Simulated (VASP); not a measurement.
# Mg2Ge (Fm-3m) in VASP: elastic constants with r2SCAN

Aim: the elastic constants of Mg2Ge with r2SCAN.

Everything below comes from runs of VASP 6.6.1. Logs are shortened: lines on timing, memory, paths and dates and some standing lists are left out, and cuts for length are marked.

## Step 1: The cell of the first run

The structure is cubic, space group Fm-3m (No. 225). The conventional cell has a = 6.367 Å, b = 6.367 Å, c = 6.367 Å, α = 90.00°, β = 90.00°, γ = 90.00°. Within 3.6 Å of Mg (site symmetry -43m) lie 4 Ge at 2.76 Å and 6 Mg at 3.18 Å. Within 3.6 Å of Ge (site symmetry m-3m) lie 8 Mg at 2.76 Å.

## Step 2: Elastic constants, r2SCAN

Contents of INCAR:

```
SYSTEM = Mg2Ge
PREC = Accurate
ENCUT = 660
EDIFF = 1E-8
ISMEAR = 0
SIGMA = 0.01
LREAL = .FALSE.
LASPH = .TRUE.
NELM = 120
ALGO = Normal
ISIF = 3
LWAVE = .FALSE.
LCHARG = .FALSE.
METAGGA = R2SCAN
LMIXTAU = .TRUE.
NBANDS = 16
IBRION = 6
NFREE = 2
POTIM = 0.015
NSW = 1
GGA_COMPAT = .FALSE.
KPAR = 4
```

Contents of KPOINTS:

```
regular mesh
0
G
  6 6 6
  0 0 0
```

Contents of POSCAR:

```
Mg2Ge
1.0
    0.0000000000      3.1835315678      3.1835315678
    3.1835315678      0.0000000000      3.1835315678
    3.1835315678      3.1835315678      0.0000000000
Mg Ge
2 1
Direct
    0.2500000000      0.2500000000      0.2500000000
    0.7500000000      0.7500000000      0.7500000000
    0.0000000000      0.0000000000      0.0000000000
```

Potentials or basis: VASP PAW PBE potentials, release 64 (Mg, Ge_d).

The run is started by

```sh
$ cat potpaw_PBE.64/Mg/POTCAR potpaw_PBE.64/Ge_d/POTCAR > POTCAR
$ mpirun -np 4 vasp_std > vasp.out
```

OUTCAR:

```text
SYSTEM = Mg2Ge
   PREC = Accurate
   ENCUT = 660
   EDIFF = 1E-8
   ISMEAR = 0
   LREAL = .FALSE.
   LASPH = .TRUE.
   NELM = 120
   ISIF = 3
   METAGGA = R2SCAN
   IBRION = 6
   NFREE = 2
   POTIM = 0.015
   NSW = 1

 ion  position               nearest neighbor table
   1  0.250  0.250  0.250-   3 2.76   3 2.76   3 2.76   3 2.76   2 3.18   2 3.18   2 3.18   2 3.18
                             2 3.18   2 3.18
   2  0.750  0.750  0.750-   3 2.76   3 2.76   3 2.76   3 2.76   1 3.18   1 3.18   1 3.18   1 3.18
                             1 3.18   1 3.18
   3  0.000  0.000  0.000-   2 2.76   2 2.76   2 2.76   1 2.76   2 2.76   1 2.76   1 2.76   1 2.76

  LATTYP: Found a face centered cubic cell.
 ALAT       =     6.3670631356

  Lattice vectors:

 A1 = (   0.0000000000,   3.1835315678,   3.1835315678)
 A2 = (   3.1835315678,   0.0000000000,   3.1835315678)
 A3 = (   3.1835315678,   3.1835315678,   0.0000000000)

Analysis of symmetry for initial positions (statically):
=====================================================================
 Subroutine PRICEL returns:
 Original cell was already a primitive cell.

 Routine SETGRP: Setting up the symmetry group for a
 face centered cubic supercell.

 Subroutine GETGRP returns: Found 48 space group operations
 (whereof 48 operations were pure point group operations)
 out of a pool of 48 trial point group operations.

The static configuration has the point symmetry O_h .

Analysis of symmetry for dynamics (positions and initial velocities):
=====================================================================
 Subroutine PRICEL returns:
 Original cell was already a primitive cell.

 Routine SETGRP: Setting up the symmetry group for a
 face centered cubic supercell.

 Subroutine GETGRP returns: Found 48 space group operations
 (whereof 48 operations were pure point group operations)
 out of a pool of 48 trial point group operations.

The dynamic configuration has the point symmetry O_h .

 Subroutine INISYM returns: Found 48 space group operations
 (whereof 48 operations are pure point group operations),
 and found     1 'primitive' translations

----------------------------------------------------------------------------------------

                                     Primitive cell

  volume of cell :      64.5294

  direct lattice vectors                    reciprocal lattice vectors
     0.000000000  3.183531568  3.183531568    -0.157058282  0.157058282  0.157058282
     3.183531568  0.000000000  3.183531568     0.157058282 -0.157058282  0.157058282
     3.183531568  3.183531568  0.000000000     0.157058282  0.157058282 -0.157058282

  length of vectors
     4.502193519  4.502193519  4.502193519     0.272032925  0.272032925  0.272032925

  position of ions in fractional coordinates (direct lattice)
     0.250000000  0.250000000  0.250000000
     0.750000000  0.750000000  0.750000000
     0.000000000  0.000000000  0.000000000

  ion indices of the primitive-cell ions
   primitive index   ion index
                 1           1
                 2           2
                 3           3

----------------------------------------------------------------------------------------

 KPOINTS: regular mesh

Automatic generation of k-mesh.
 Grid dimensions read from file:
 generate k-points for:    6    6    6

 Generating k-lattice:

  Cartesian coordinates                     Fractional coordinates (reciprocal lattice)
    -0.026176380  0.026176380  0.026176380     0.166666667  0.000000000  0.000000000
     0.026176380 -0.026176380  0.026176380     0.000000000  0.166666667  0.000000000
     0.026176380  0.026176380 -0.026176380     0.000000000  0.000000000  0.166666667

  Length of vectors
     0.045338821  0.045338821  0.045338821

  Shift w.r.t. Gamma in fractional coordinates (k-lattice)
     0.000000000  0.000000000  0.000000000

 Subroutine IBZKPT returns following result:
 ===========================================

 Found     16 irreducible k-points:

 Following reciprocal coordinates:
            Coordinates               Weight
  0.000000  0.000000  0.000000      1.000000
[... 52 lines left out ...]
     AMIX     =   0.40;   BMIX     =  1.00
     AMIX_MAG =   1.60;   BMIX_MAG =  1.00
  volume/ion in A,a.u.               =      21.51       145.16
  Fermi-wavevector in a.u.,A,eV,Ry     =   1.069662  2.021368 15.567466  1.144176
  Thomas-Fermi vector in A             =   2.205348
   LORBIT       =      0    0 simple, 1 ext, 2 COOP (PROOUT), +10 PAW based schemes
   METAGGA = R2SCAN    functional components
   LHFCALC =     F    Hartree Fock is set to
   AEXX    =    0.0000 exact exchange contribution
   IVDW    =     0    specifies the selected vdW correction
   LEPSILON=     F    determine dielectric tensor
   LRPA    =     F    only Hartree local field effects (RPA)
 finite differences with symmetry
 non-spin polarized calculation
 Gauss-broadening in eV      SIGMA  =   0.01
  energy-cutoff  :      660.00
  volume of cell :       64.53
 maximum number of plane-waves:      2505
 NGX is ok and might be reduce to    40
   NGX = 19   NGY = 19   NGZ = 19

--------------------------------------- Ionic step        1  -------------------------------------------

 number of electron      17.9999998 magnetization

 Free energy of the ion-electron system (eV)
  ---------------------------------------------------
  ext. energy  EPLUGINS =         0.00000000
  ---------------------------------------------------
  free energy    TOTEN  =       -23.21256663 eV

  energy without entropy =      -23.21256663  energy(sigma->0) =      -23.21256663

------------------------ aborting loop because EDIFF is reached ----------------------------------------

  FORCE on cell =-STRESS in cart. coord.  units (eV):
  Direction    XX          YY          ZZ          XY          YZ          ZX
  --------------------------------------------------------------------------------------
  -------------------------------------------------------------------------------------
  Total       -0.1260897     -0.1260897     -0.1260897     -0.0000000      0.0000000     -0.0000000
  in kB       -3.1306373     -3.1306373     -3.1306373     -0.0000000      0.0000000     -0.0000000
  external PRESSURE =      -3.1306373 kB  Pullay stress =       0.0000000 kB
[... 92 lines left out ...]
  FREE ENERGIE OF THE ION-ELECTRON SYSTEM (eV)
  ---------------------------------------------------
  free  energy   TOTEN  =       -23.2087927452 eV

  energy  without entropy=      -23.2087927452  energy(sigma->0) =      -23.20879275

[... ionic steps 4 to 14 ...]

--------------------------------------- Ionic step       15  -------------------------------------------

 number of electron      17.9999998 magnetization

------------------------ aborting loop because EDIFF is reached ----------------------------------------
[... 69 lines left out ...]
--------------------------------------- Ionic step       17  -------------------------------------------

 number of electron      17.9999999 magnetization

 Free energy of the ion-electron system (eV)
  ---------------------------------------------------
  ext. energy  EPLUGINS =         0.00000000
  ---------------------------------------------------
  free energy    TOTEN  =       -23.21199247 eV

  energy without entropy =      -23.21199247  energy(sigma->0) =      -23.21199247

 E-fermi :   3.5106     XC(G=0):  -9.6624

 val. band max:        3.4537232356   @ k =   0.0000   0.0000   0.0000
 cond. band min:       3.8842894958   @ k =   0.5000   0.5000   0.0000
 fundamental gap:      0.4305662603
 Fermi energy:         3.5106271406

 k-point     1 :       0.0000    0.0000    0.0000
  band No.  band energies     occupation
      1     -20.7242      2.00000
      2     -20.7242      2.00000
      3     -20.7242      2.00000
      4     -20.7039      2.00000
      5     -20.7039      2.00000
      6      -6.7200      2.00000
[... 433 lines left out ...]
      3     -20.7221      2.00000
      4     -20.7041      2.00000
      5     -20.7032      2.00000
      6      -5.0481      2.00000
[... 8 lines left out ...]
     15       9.8101      0.00000
     16      14.2287      0.00000

 [... further k-points ...]

------------------------ aborting loop because EDIFF is reached ----------------------------------------

  FORCE on cell =-STRESS in cart. coord.  units (eV):
  Direction    XX          YY          ZZ          XY          YZ          ZX
  --------------------------------------------------------------------------------------
  -------------------------------------------------------------------------------------
  Total       -0.1261639     -0.1245073     -0.1245073      0.0000000      0.0000000      0.0000000
  in kB       -3.1324792     -3.0913479     -3.0913479      0.0000000      0.0000000      0.0000000
  external PRESSURE =      -3.1050583 kB  Pullay stress =       0.0000000 kB
[... 18 lines left out ...]
  FREE ENERGIE OF THE ION-ELECTRON SYSTEM (eV)
  ---------------------------------------------------
  free  energy   TOTEN  =       -23.2119924683 eV

  energy  without entropy=      -23.2119924683  energy(sigma->0) =      -23.21199247

 INTERNAL STRAIN TENSORS FROM STRAINED CELLS
 ============================================

 INTERNAL STRAIN TENSOR FOR ION    1 for displacements in x,y,z  (eV/Angst):
          X           Y           Z          XY          YZ          ZX
  --------------------------------------------------------------------------------
  x    -0.00000     0.00000     0.00000     0.00000    -1.18729     0.00000
  y    -0.00000     0.00000     0.00000    -0.00000    -0.00000    -1.18786
  z     0.00000     0.00000     0.00000    -1.18791     0.00000     0.00000

 INTERNAL STRAIN TENSORS FROM DISPLACED ATOMS
 ============================================

 INTERNAL STRAIN TENSOR FOR ION    1 for displacements in x,y,z  (eV/Angst):
          X           Y           Z          XY          YZ          ZX
  --------------------------------------------------------------------------------
  x    -0.00000     0.00000     0.00000     0.00000    -1.23731     0.00000
  y    -0.00000    -0.00000    -0.00000     0.00000     0.00000    -1.23731
  z     0.00000     0.00000    -0.00000    -1.23731     0.00000     0.00000

 INTERNAL STRAIN TENSOR FOR ION    3 for displacements in x,y,z  (eV/Angst):
          X           Y           Z          XY          YZ          ZX
  --------------------------------------------------------------------------------
  x     0.00000     0.00000     0.00000     0.00000     0.00000     0.00000
  y     0.00000     0.00000     0.00000     0.00000     0.00000     0.00000
  z     0.00000     0.00000     0.00000     0.00000     0.00000     0.00000

 Eigenvectors and eigenvalues of the dynamical matrix
 ----------------------------------------------------

   1 f  =    7.847721 THz    49.308683 2PiTHz  261.771783 cm-1    32.455550 meV
             X         Y         Z           dx          dy          dz
      1.591766  1.591766  1.591766     0.096670    0.617796    0.330126
      4.775297  4.775297  4.775297    -0.096670   -0.617796   -0.330126
      0.000000  0.000000  0.000000     0.000000    0.000000    0.000000
[... 43 lines left out ...]
   9 f/i=    0.009471 THz     0.059510 2PiTHz    0.315931 cm-1     0.039170 meV
             X         Y         Z           dx          dy          dz
      1.591766  1.591766  1.591766     0.442772    0.058667   -0.017545
      4.775297  4.775297  4.775297     0.442772    0.058667   -0.017545
      0.000000  0.000000  0.000000     0.767554    0.101700   -0.030414

--------------------------------------------------------------------------------------------------------

 ELASTIC MODULI CONTR FROM IONIC RELAXATION (kBar)
 Direction    XX          YY          ZZ          XY          YZ          ZX
 --------------------------------------------------------------------------------
 XX          -0.0000     -0.0000     -0.0000      0.0000     -0.0000     -0.0000
 YY          -0.0000     -0.0000     -0.0000      0.0000      0.0000     -0.0000
 ZZ          -0.0000     -0.0000     -0.0000     -0.0000      0.0000     -0.0000
 XY           0.0000      0.0000     -0.0000    -12.4125     -0.0000      0.0000
 YZ          -0.0000      0.0000      0.0000     -0.0000    -12.4125      0.0000
 ZX          -0.0000     -0.0000     -0.0000      0.0000      0.0000    -12.4125
 --------------------------------------------------------------------------------

 TOTAL ELASTIC MODULI (kBar)
 Direction    XX          YY          ZZ          XY          YZ          ZX
 --------------------------------------------------------------------------------
 XX        1239.8803    216.7724    216.7724      0.0000      0.0000      0.0000
 YY         216.7724   1239.8803    216.7724      0.0000      0.0000     -0.0000
 ZZ         216.7724    216.7724   1239.8803      0.0000      0.0000     -0.0000
 XY           0.0000      0.0000      0.0000    482.5252     -0.0000      0.0000
 YZ           0.0000      0.0000      0.0000     -0.0000    482.5252      0.0000
 ZX           0.0000     -0.0000     -0.0000      0.0000      0.0000    482.5252
 --------------------------------------------------------------------------------
```

Run time: 26 min. Hardware: 4 MPI ranks of Intel Xeon Platinum 8259CL at 2.50GHz (Skylake/Cascade Lake), shared host; peak memory 0.41 GiB.

Results:

```
Elastic constants C11, C12, C44 : 124, 21, 48 GPa
Voigt bulk modulus              : 55 GPa
Highest phonon frequency at Γ   : 262 cm⁻¹
```

Phonon frequencies in cm⁻¹ (negative: imaginary):
```
              q point                    frequencies
(0.000, 0.000, 0.000)  0 0 0 219 219 219 262 262 262
```

Elastic tensor in Voigt notation (GPa, in the Cartesian axes of the cell as first typed):
```
124  21  21   0   0   0
 21 124  21   0   0   0
 21  21 124   0   0   0
  0   0   0  48   0   0
  0   0   0   0  48   0
  0   0   0   0   0  48
```

Clamped-ion elastic tensor (GPa):
```
124  21  21   0   0   0
 21 124  21   0   0   0
 21  21 124   0   0   0
  0   0   0  49   0   0
  0   0   0   0  49   0
  0   0   0   0   0  49
```

On the elastic constants: the cell is under a tension of 0.31 GPa (a pressure of −0.31 GPa), the mean of the first three numbers on OUTCAR's first "in kB" line. VASP's IBRION = 6 tables leave the pressure out of the nine constants of the upper-left block (C11, C12, …, C33). This is a convention, and it matters only for a stressed cell: the moduli and the test of stability need the slopes of stress against strain, which include it. So 0.31 GPa was taken from those nine, and the others, such as C44, are unchanged. The table in the OUTCAR excerpt is as VASP printed it.

Caveat: the PAW data sets were made with another functional, which shifts forces and pressure a little.
